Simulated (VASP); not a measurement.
# TiAl3 (I4/mmm) in VASP: a series of runs

TiAl3 is run at these levels: r2SCAN; tasks: relaxation of shape and atoms at fixed volume, single point.

All numbers are computed with VASP 6.6.1; they aren't measurements. Logs are shortened: lines on timing, memory, paths and dates and some standing lists are left out, and cuts for length are marked.

## (1) The cell of the first run

Symmetry: I4/mmm, No. 139, tetragonal system. Conventional cell: a = 3.862 Å, b = 3.862 Å, c = 8.649 Å, α = 90.00°, β = 90.00°, γ = 90.00°. Ti (site symmetry 4/mmm) has 12 Al at 2.73 to 2.90 Å within 3.6 Å. Al (site symmetry 4/mmm) has 4 Ti at 2.73 Å and 8 Al at 2.90 Å within 3.6 Å. Within 3.6 Å of Al (site symmetry -4m2) lie 8 Al at 2.73 to 2.90 Å and 4 Ti at 2.90 Å.

## (2) Relaxation of shape and atoms at fixed volume, r2SCAN (16.12 Å³/atom)

The input, POSCAR:

```
TiAl3
1.0
   -1.9309322830      1.9309322830      4.3243129928
    1.9309322830     -1.9309322830      4.3243129928
    1.9309322830      1.9309322830     -4.3243129928
Ti Al
1 3
Direct
    0.0000000000      0.0000000000      0.0000000000
    0.5000000000      0.5000000000      0.0000000000
    0.7500000000      0.2500000000      0.5000000000
    0.2500000000      0.7500000000      0.5000000000
```

The input, INCAR.step1:

```
SYSTEM = TiAl3
ALGO = Normal
EDIFF = 1E-5
EDIFFG = -0.005
ENCUT = 550
GGA = PE
GGA_COMPAT = .FALSE.
IBRION = 2
ISIF = 3
ISMEAR = 0
KPAR = 4
LASPH = .TRUE.
LCHARG = .FALSE.
LREAL = .FALSE.
LWAVE = .TRUE.
NELM = 120
NELMIN = 4
NSW = 100
PREC = Accurate
SIGMA = 0.1
```

The input, INCAR.step2:

```
SYSTEM = TiAl3
ALGO = Normal
EDIFF = 1E-7
EDIFFG = -0.01
ENCUT = 550
GGA_COMPAT = .FALSE.
IBRION = 2
ISIF = 4
ISMEAR = 0
ISTART = 1
KPAR = 4
LASPH = .TRUE.
LCHARG = .FALSE.
LMIXTAU = .TRUE.
LREAL = .FALSE.
LWAVE = .FALSE.
METAGGA = R2SCAN
NELM = 120
NELMIN = 4
NSW = 50
PREC = Accurate
SIGMA = 0.1
```

The input, KPOINTS:

```
k-points
0
G
  16 16 16
  0 0 0
```

Potentials or basis: VASP PAW PBE potentials, release 64 (Ti_sv, Al).

On the command line:

```console
$ cat potpaw_PBE.64/Ti_sv/POTCAR potpaw_PBE.64/Al/POTCAR > POTCAR
$ cp INCAR.step1 INCAR
$ mpirun -np 4 vasp_std > vasp.out
$ cp INCAR.step2 INCAR
$ mpirun -np 4 vasp_std > vasp.out
```

OUTCAR:

```text
SYSTEM = TiAl3
   EDIFF = 1E-7
   EDIFFG = -0.01
   ENCUT = 550
   IBRION = 2
   ISIF = 4
   ISMEAR = 0
   ISTART = 1
   LASPH = .TRUE.
   LREAL = .FALSE.
   METAGGA = R2SCAN
   NELM = 120
   NELMIN = 4
   NSW = 50
   PREC = Accurate

 ion  position               nearest neighbor table
   1  0.000  0.000  0.000-   2 2.73   2 2.73   2 2.73   2 2.73   4 2.90   3 2.90   4 2.90   4 2.90
                             3 2.90   3 2.90   4 2.90   3 2.90
   2  0.500  0.500  0.000-   1 2.73   1 2.73   1 2.73   1 2.73   4 2.90   3 2.90   4 2.90   3 2.90
                             4 2.90   4 2.90   3 2.90   3 2.90
   3  0.750  0.250  0.500-   4 2.73   4 2.73   4 2.73   4 2.73   2 2.90   1 2.90   2 2.90   1 2.90
                             2 2.90   2 2.90   1 2.90   1 2.90
   4  0.250  0.750  0.500-   3 2.73   3 2.73   3 2.73   3 2.73   2 2.90   1 2.90   2 2.90   2 2.90
                             1 2.90   1 2.90   2 2.90   1 2.90

  LATTYP: Found a body centered tetragonal cell.
 ALAT       =     3.8618645660
 C/A-ratio  =     2.2394948963

  Lattice vectors:

 A1 = (  -1.9309322830,   1.9309322830,   4.3243129928)
 A2 = (   1.9309322830,  -1.9309322830,   4.3243129928)
 A3 = (   1.9309322830,   1.9309322830,  -4.3243129928)

Analysis of symmetry for initial positions (statically):
=====================================================================
 Subroutine PRICEL returns:
 Original cell was already a primitive cell.

 Routine SETGRP: Setting up the symmetry group for a
 body centered tetragonal supercell.

 Subroutine GETGRP returns: Found 16 space group operations
 (whereof 16 operations were pure point group operations)
 out of a pool of 16 trial point group operations.

The static configuration has the point symmetry D_4h.

Analysis of symmetry for dynamics (positions and initial velocities):
=====================================================================
 Subroutine PRICEL returns:
 Original cell was already a primitive cell.

 Routine SETGRP: Setting up the symmetry group for a
 body centered tetragonal supercell.

 Subroutine GETGRP returns: Found 16 space group operations
 (whereof 16 operations were pure point group operations)
 out of a pool of 16 trial point group operations.

The dynamic configuration has the point symmetry D_4h.

 Subroutine INISYM returns: Found 16 space group operations
 (whereof 16 operations are pure point group operations),
 and found     1 'primitive' translations

----------------------------------------------------------------------------------------

                                     Primitive cell

  volume of cell :      64.4928

  direct lattice vectors                    reciprocal lattice vectors
    -1.930932283  1.930932283  4.324312993     0.000000000  0.258942276  0.115625303
     1.930932283 -1.930932283  4.324312993     0.258942276  0.000000000  0.115625303
     1.930932283  1.930932283 -4.324312993     0.258942276  0.258942276  0.000000000

  length of vectors
     5.114360353  5.114360353  5.114360353     0.283584754  0.283584754  0.366199678

  position of ions in fractional coordinates (direct lattice)
     0.000000000  0.000000000  0.000000000
     0.500000000  0.500000000  0.000000000
     0.750000000  0.250000000  0.500000000
     0.250000000  0.750000000  0.500000000

  ion indices of the primitive-cell ions
   primitive index   ion index
                 1           1
                 2           2
                 3           3
                 4           4

----------------------------------------------------------------------------------------

 KPOINTS: k-points

Automatic generation of k-mesh.
 Grid dimensions read from file:
 generate k-points for:   16   16   16

 Generating k-lattice:

[... 82 lines left out ...]
  volume/ion in A,a.u.               =      16.12       108.80
  Fermi-wavevector in a.u.,A,eV,Ry     =   1.126274  2.128350 17.258908  1.268494
  Thomas-Fermi vector in A             =   2.262955
   LORBIT       =      0    0 simple, 1 ext, 2 COOP (PROOUT), +10 PAW based schemes
   METAGGA = R2SCAN    functional components
   LHFCALC =     F    Hartree Fock is set to
   AEXX    =    0.0000 exact exchange contribution
   IVDW    =     0    specifies the selected vdW correction
   LEPSILON=     F    determine dielectric tensor
   LRPA    =     F    only Hartree local field effects (RPA)
 conjugate gradient relaxation of ions
 non-spin polarized calculation
 Gauss-broadening in eV      SIGMA  =   0.10
  energy-cutoff  :      550.00
  volume of cell :       64.49
 maximum number of plane-waves:      1917
   NGX = 19   NGY = 19   NGZ = 19

--------------------------------------- Ionic step        1  -------------------------------------------

 number of electron      21.0000001 magnetization

 Free energy of the ion-electron system (eV)
  ---------------------------------------------------
  ext. energy  EPLUGINS =         0.00000000
  ---------------------------------------------------
  free energy    TOTEN  =       -34.88989022 eV

  energy without entropy =      -34.88145525  energy(sigma->0) =      -34.88567273

------------------------ aborting loop because EDIFF is reached ----------------------------------------

  FORCE on cell =-STRESS in cart. coord.  units (eV):
  Direction    XX          YY          ZZ          XY          YZ          ZX
  --------------------------------------------------------------------------------------
  -------------------------------------------------------------------------------------
  Total       -1.3630099     -1.3630099     -1.2962260      0.0000000      0.0000000      0.0000000
  in kB      -33.8608918    -33.8608918    -32.2017965      0.0000000      0.0000000      0.0000000
  external PRESSURE =     -33.3078600 kB  Pullay stress =       0.0000000 kB

 VOLUME and BASIS-vectors are now :
 -----------------------------------------------------------------------------
  energy-cutoff  :      550.00
  volume of cell :       64.49
      direct lattice vectors                 reciprocal lattice vectors
    -1.930932283  1.930932283  4.324312993     0.000000000  0.258942276  0.115625303
     1.930932283 -1.930932283  4.324312993     0.258942276  0.000000000  0.115625303
     1.930932283  1.930932283 -4.324312993     0.258942276  0.258942276  0.000000000

 POSITION                                       TOTAL-FORCE (eV/Angst)
 -----------------------------------------------------------------------------------
      0.00000      0.00000      0.00000        -0.000000      0.000000      0.000000
      0.00000      0.00000      4.32431        -0.000000      0.000000      0.000000
     -0.00000      1.93093      2.16216         0.000000     -0.000000     -0.000000
      1.93093     -0.00000      2.16216         0.000000     -0.000000     -0.000000
 -----------------------------------------------------------------------------------
    total drift:                               -0.000000     -0.000000      0.000000

  FREE ENERGIE OF THE ION-ELECTRON SYSTEM (eV)
  ---------------------------------------------------
  free  energy   TOTEN  =       -34.8898902153 eV

  energy  without entropy=      -34.8814552456  energy(sigma->0) =      -34.88567273

--------------------------------------- Ionic step        2  -------------------------------------------

 number of electron      21.0000001 magnetization

 Free energy of the ion-electron system (eV)
  ---------------------------------------------------
  ext. energy  EPLUGINS =         0.00000000
  ---------------------------------------------------
  free energy    TOTEN  =       -34.88991050 eV

  energy without entropy =      -34.88150084  energy(sigma->0) =      -34.88570567

 E-fermi :   8.0637     XC(G=0): -11.4274

 val. band max:        8.0608914118   @ k =  -0.3750   0.5000   0.2500
 cond. band min:       8.0683698785   @ k =  -0.1875   0.2500   0.1875
 fundamental gap:      0.0074784667
 Fermi energy:         8.0636651071

 k-point     1 :       0.0000    0.0000    0.0000
  band No.  band energies     occupation
      1     -50.8447      2.00000
      2     -26.1082      2.00000
      3     -26.1082      2.00000
      4     -26.0373      2.00000
      5      -2.5251      2.00000
      6       5.1085      2.00000
      7       5.2028      2.00000
      8       6.6593      2.00000
      9       6.7746      2.00000
     10       6.7746      2.00000
     11       8.8933      0.00000
     12       9.7532      0.00000
     13       9.7532      0.00000
     14      10.2418      0.00000
[... 377 lines left out ...]
      1     -50.8446      2.00000
      2     -26.1092      2.00000
      3     -26.1091      2.00000
      4     -26.0371      2.00000
      5      -2.4405      2.00000
      6       5.1662      2.00000
      7       5.1791      2.00000
      8       6.5170      2.00000
      9       6.5450      2.00000
     10       6.7388      2.00000
     11       8.4857      0.00000
     12       9.8694      0.00000
     13       9.9098      0.00000
     14      10.1336      0.00000

 [... further k-points ...]

------------------------ aborting loop because EDIFF is reached ----------------------------------------

  FORCE on cell =-STRESS in cart. coord.  units (eV):
  Direction    XX          YY          ZZ          XY          YZ          ZX
  --------------------------------------------------------------------------------------
  -------------------------------------------------------------------------------------
  Total       -1.3437572     -1.3437572     -1.3359162      0.0000000      0.0000000      0.0000000
  in kB      -33.3826023    -33.3826023    -33.1878103      0.0000000      0.0000000      0.0000000
  external PRESSURE =     -33.3176716 kB  Pullay stress =       0.0000000 kB

 VOLUME and BASIS-vectors are now :
 -----------------------------------------------------------------------------
  energy-cutoff  :      550.00
  volume of cell :       64.49
      direct lattice vectors                 reciprocal lattice vectors
    -1.930413994  1.930413994  4.326635341     0.000000000  0.259011798  0.115563240
     1.930413994 -1.930413994  4.326635341     0.259011798  0.000000000  0.115563240
     1.930413994  1.930413994 -4.326635341     0.259011798  0.259011798  0.000000000

 POSITION                                       TOTAL-FORCE (eV/Angst)
 -----------------------------------------------------------------------------------
      1.93041     -1.93041      4.32664        -0.000000      0.000000     -0.000000
      0.00000      0.00000      4.32664        -0.000000      0.000000     -0.000000
      0.00000      1.93041      2.16332        -0.000000      0.000000      0.000000
      1.93041      0.00000      2.16332         0.000000     -0.000000     -0.000000
 -----------------------------------------------------------------------------------
    total drift:                               -0.000000     -0.000000      0.000000

  FREE ENERGIE OF THE ION-ELECTRON SYSTEM (eV)
  ---------------------------------------------------
  free  energy   TOTEN  =       -34.8899105013 eV

  energy  without entropy=      -34.8815008438  energy(sigma->0) =      -34.88570567

 reached required accuracy - stopping structural energy minimisation
```

Run time: 12 min. Hardware: 4 MPI ranks of AMD EPYC 9R45 (Zen 5), shared host; peak memory 0.52 GiB.

Results:

- Free energy: -34.8899 eV
- Energy gained by relaxing: 0.0 meV/atom
- Ionic steps: 2
- Pressure after relaxing: -3.3 GPa
- Band gap on the k mesh: zero (an odd number of electrons rules out a gap without spin polarisation)

Final structure:
```
CELL_PARAMETERS angstrom
-1.93041 1.93041 4.32664
1.93041 -1.93041 4.32664
1.93041 1.93041 -4.32664
ATOMIC_POSITIONS crystal
Ti 0.00000 0.00000 0.00000
Al 0.50000 0.50000 0.00000
Al 0.75000 0.25000 0.50000
Al 0.25000 0.75000 0.50000
```

Caveat: the PAW data sets were made with another functional, which shifts forces and pressure a little.

## (3) Single point, r2SCAN (strain along c alone, the other axes held: -1.0 %)

The input, POSCAR:

```
TiAl3
1.0
    3.8240007107      0.0000000000      0.0000000000
    0.0000000000      3.8240007107      0.0000000000
    0.0000000000      0.0000000000      8.4781917746
Ti Al
2 6
Direct
    0.0000000000      0.0000000000      0.0000000000
    0.5000000000      0.5000000000      0.5000000000
    0.5000000000      0.5000000000      0.0000000000
    0.0000000000      0.5000000000      0.2500000000
    0.5000000000      0.0000000000      0.2500000000
    0.0000000000      0.0000000000      0.5000000000
    0.5000000000      0.0000000000      0.7500000000
    0.0000000000      0.5000000000      0.7500000000
```

The input, INCAR.step1:

```
SYSTEM = TiAl3
  PREC = Accurate
  ENCUT = 520
  ISMEAR = 0
  SIGMA = 0.1
  LREAL = .FALSE.
  LASPH = .TRUE.
  NELM = 60
  NBANDS = 31
  GGA = PE
  ALGO = Normal
  EDIFF = 1E-4
  LWAVE = .TRUE.
  LCHARG = .FALSE.
```

The input, INCAR.step2:

```
SYSTEM = TiAl3
  PREC = Accurate
  ENCUT = 520
  EDIFF = 1E-6
  ISMEAR = 0
  SIGMA = 0.1
  LREAL = .FALSE.
  LASPH = .TRUE.
  NELM = 60
  ALGO = Normal
  ISIF = 2
  LWAVE = .FALSE.
  LCHARG = .FALSE.
  METAGGA = R2SCAN
  LMIXTAU = .TRUE.
  NBANDS = 31
  ISTART = 1
```

The input, KPOINTS:

```
Automatic mesh
0
G
  10 10 4
  0 0 0
```

Potentials or basis: VASP PAW PBE potentials, release 64 (Ti_sv, Al).

On the command line:

```console
$ cat potpaw_PBE.64/Ti_sv/POTCAR potpaw_PBE.64/Al/POTCAR > POTCAR
$ cp INCAR.step1 INCAR
$ mpirun -np 1 vasp_std > vasp.out
$ cp INCAR.step2 INCAR
$ mpirun -np 1 vasp_std > vasp.out
```

It took 4.6 min on 1 thread of Intel Xeon 6975P-C (Granite Rapids), shared host; peak memory 0.35 GiB.

It converged, with:

| Property | Result |
| --- | --- |
| Free energy | -69.8110 eV |
| Pressure | 1.1 GPa |
| Band gap on the k mesh | zero (bands 21 and 22 overlap by 2.27 eV) |

Stress tensor (GPa, compression positive):
```
0.37 0.00 0.00
0.00 0.37 0.00
0.00 0.00 2.50
```

Levels at points of the mesh, in eV from the Fermi level:
| k point | band 17 | band 18 | band 19 | band 20 | band 21 | band 22 | band 23 | band 24 | band 25 | band 26 |
| --- | --- | --- | --- | --- | --- | --- | --- | --- | --- | --- |
| (0.00, 0.00, 0.00) | -1.36 | -1.10 | -1.10 | -0.27 | 0.79 | 0.79 | 0.87 | 1.01 | 1.73 | 1.73 |
| (0.50, 0.00, 0.00) | -1.09 | -1.09 | -1.08 | -1.08 | 0.25 | 0.25 | 2.07 | 2.07 | 2.56 | 2.56 |
| (0.50, 0.50, 0.00) | -3.05 | -3.05 | -2.32 | -2.32 | -1.03 | -1.03 | 1.96 | 1.96 | 2.24 | 2.24 |
| (0.00, 0.00, 0.50) | -1.25 | -1.25 | -0.17 | -0.17 | 0.94 | 0.94 | 1.23 | 1.23 | 1.23 | 1.23 |
| (0.50, 0.00, 0.50) | -1.19 | -1.19 | -0.23 | -0.23 | 0.56 | 0.56 | 2.07 | 2.07 | 2.13 | 2.13 |
| (0.50, 0.50, 0.50) | -2.00 | -2.00 | -2.00 | -2.00 | -1.22 | -1.22 | 0.93 | 0.93 | 1.96 | 1.96 |

Caveat: the cell differs from its parent crystal (strain along c alone, the other axes held: -1.0 %); the PAW data sets were made with another functional, which shifts forces and pressure a little.

## (4) Single point, r2SCAN

Changes to POSCAR since step 3:

```diff
@@ -4,3 +4,3 @@
     0.0000000000      3.8240007107      0.0000000000
-    0.0000000000      0.0000000000      8.4781917746
+    0.0000000000      0.0000000000      8.5638300754
 Ti Al
```

The input, INCAR.step1:

```
ALGO = Normal
EDIFF = 1E-4
ENCUT = 520
GGA = PE
ISMEAR = 0
LASPH = True
LCHARG = False
LREAL = False
LWAVE = True
NBANDS = 31
NELM = 60
PREC = Accurate
SIGMA = 0.1
```

The input, INCAR.step2:

```
ALGO = Normal
EDIFF = 1E-7
ENCUT = 520
ISIF = 2
ISMEAR = 0
ISTART = 1
LASPH = True
LCHARG = False
LMIXTAU = True
LREAL = False
LWAVE = False
METAGGA = R2SCAN
NBANDS = 31
NELM = 60
PREC = Accurate
SIGMA = 0.1
```

The input, KPOINTS:

```
k-points
0
Gamma
  10 10 4
```

On the command line:

```console
$ cat potpaw_PBE.64/Ti_sv/POTCAR potpaw_PBE.64/Al/POTCAR > POTCAR
$ cp INCAR.step1 INCAR
$ mpirun -np 1 vasp_std > vasp.out
$ cp INCAR.step2 INCAR
$ mpirun -np 1 vasp_std > vasp.out
```

It took 7 min on 1 thread of Intel Xeon 6975P-C (Granite Rapids), shared host; peak memory 0.36 GiB.

It converged, with:

```
Free energy            : -69.8206 eV
Pressure               : -0.1 GPa
Band gap on the k mesh : zero (bands 21 and 22 overlap by 2.28 eV)
```

Stress tensor (GPa, compression positive):
```
-0.18  0.00  0.00
 0.00 -0.18  0.00
 0.00  0.00 -0.03
```

Levels at points of the mesh, in eV from the Fermi level:
```tsv
k point	band 17	band 18	band 19	band 20	band 21	band 22	band 23	band 24	band 25	band 26
(0.00, 0.00, 0.00)	-1.31	-1.05	-1.05	-0.27	0.79	0.79	0.87	1.00	1.76	1.76
(0.50, 0.00, 0.00)	-1.12	-1.12	-1.09	-1.09	0.29	0.29	2.07	2.07	2.55	2.55
(0.50, 0.50, 0.00)	-3.02	-3.02	-2.34	-2.34	-1.05	-1.05	1.95	1.95	2.24	2.24
(0.00, 0.00, 0.50)	-1.20	-1.20	-0.24	-0.24	0.93	0.93	1.24	1.24	1.24	1.24
(0.50, 0.00, 0.50)	-1.15	-1.15	-0.26	-0.26	0.58	0.58	2.07	2.07	2.16	2.16
(0.50, 0.50, 0.50)	-2.00	-2.00	-2.00	-2.00	-1.28	-1.28	0.89	0.89	1.95	1.95
```

Caveat: the PAW data sets were made with another functional, which shifts forces and pressure a little.

(Continued in part 2 of 2.)

The gap in the log of VASP goes by the Fermi energy; the results here count the filled bands.